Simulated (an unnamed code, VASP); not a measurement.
Mg2Al in VASP and in the unnamed code

Contents of INCAR:

```
ALGO     = Fast           # electronic algorithm
EDIFF    = 1E-6           # SCF threshold, eV
EDIFFG   = -0.04          # ionic threshold
ENCUT    = 600            # plane-wave cutoff, eV
GGA      = PE             # functional
IBRION   = 2              # ionic algorithm
ISIF     = 3              # what is computed and relaxed
ISMEAR   = 0              # smearing method
LASPH    = True           # aspherical terms in the spheres
LCHARG   = False          # write CHGCAR
LREAL    = False          # projectors in reciprocal space
LWAVE    = False          # write WAVECAR
NELM     = 100            # most SCF steps
NSW      = 90             # ionic steps
PREC     = Accurate       # precision mode
SIGMA    = 0.1            # smearing width, eV
```

The input KPOINTS:

```
k-points
0
Gamma
  6 6 2
```

Contents of POSCAR:

```
Mg2Al
1.0
    3.0790881653      0.0000000000      0.0000000000
   -1.5395440826      2.6665685716      0.0000000000
    0.0000000000      0.0000000000     11.9763903229
Mg Al
4 2
Direct
    0.3333333333      0.6666666667      0.6275000000
    0.6666666667      0.3333333333      0.1275000000
    0.3333333333      0.6666666667      0.8725000000
    0.6666666667      0.3333333333      0.3725000000
    0.3333333333      0.6666666667      0.2500000000
    0.6666666667      0.3333333333      0.7500000000
```

Input for the unnamed code:

```yaml
crystal:
  lattice:
    - [3.0790881653, 0.0, 0.0]
    - [-1.5395440826, 2.6665685716, 0.0]
    - [0.0, 0.0, 11.9763903229]
  atoms:
    - { symbol: Mg, position: [0.3333333333, 0.6666666667, 0.6275] }
    - { symbol: Mg, position: [0.6666666667, 0.3333333333, 0.1275] }
    - { symbol: Mg, position: [0.3333333333, 0.6666666667, 0.8725] }
    - { symbol: Mg, position: [0.6666666667, 0.3333333333, 0.3725] }
    - { symbol: Al, position: [0.3333333333, 0.6666666667, 0.25] }
    - { symbol: Al, position: [0.6666666667, 0.3333333333, 0.75] }
basis:
  ecutwfc: 420
kpoints:
  mp_grid: { grid: [6, 6, 2] }
hamiltonian:
  xc: pbe
scf:
  occupations: { method: gaussian, width: 0.1 }
  lower_state_search: "off"
output:
  forces: true
  stress: true
  eigenvalues: true
relax:
  adjacent_minimum: "off"
  f_tol: 0.04
  max_steps: 70
  cell: { stress_tol: 0.4 }
```

Alike in both runs: task relaxation of cell and atoms; functional PBE; k mesh 6 × 6 × 2; occupations gaussian, width 0.1 eV; no spin polarisation.

|  | VASP | unnamed code |
| --- | --- | --- |
| version | VASP 6.6.1 | unnamed code |
| potentials or method | VASP PAW PBE potentials, release 64 (Mg, Al), cutoff 600 eV | scalar-relativistic, plane waves, PAW |
| valence electrons in the cell | 14 | 46 |

```csv
,VASP,unnamed code,unnamed code less VASP
"gap on the k mesh at the Fermi level, each at its own relaxed structure (eV)",none,none,-
relaxed volume (Å³/atom),20.51,20.53,+0.018
relaxed cell length with the largest relative difference (Å),3.080,3.081,+0.0014
```

A gap of «none» marks a metal or a gap that the smearing closes. VASP's potentials hold 14 valence electrons a cell and the unnamed code's 46, so a difference there can come from the potentials and not from the codes.

The k mesh is coarse, so the values compare programs but aren't converged. Noted on VASP's run: the volume moved by over 15 %.

Run times:

|  | VASP | unnamed code |
| --- | --- | --- |
| wall time | not given | 34 s |
| run on | 1 core | 1 thread |
| processor | Intel Xeon Platinum 8259CL (Skylake/Cascade Lake) | Arm Neoverse V1 |
| launch command | `mpirun -np 1 vasp_std > vasp.out` | `dft run input.yaml --threads 1 --pin off --max-ram 2560MiB --backend cpu --events-out ev --progress --plain --runs-dir out` |

Each time is that of a single run on a host shared with other jobs, which can slow it. The unnamed code's time covers its whole relaxation, of 13 steps. The unnamed code was a development build. These times show the scale of the cost.
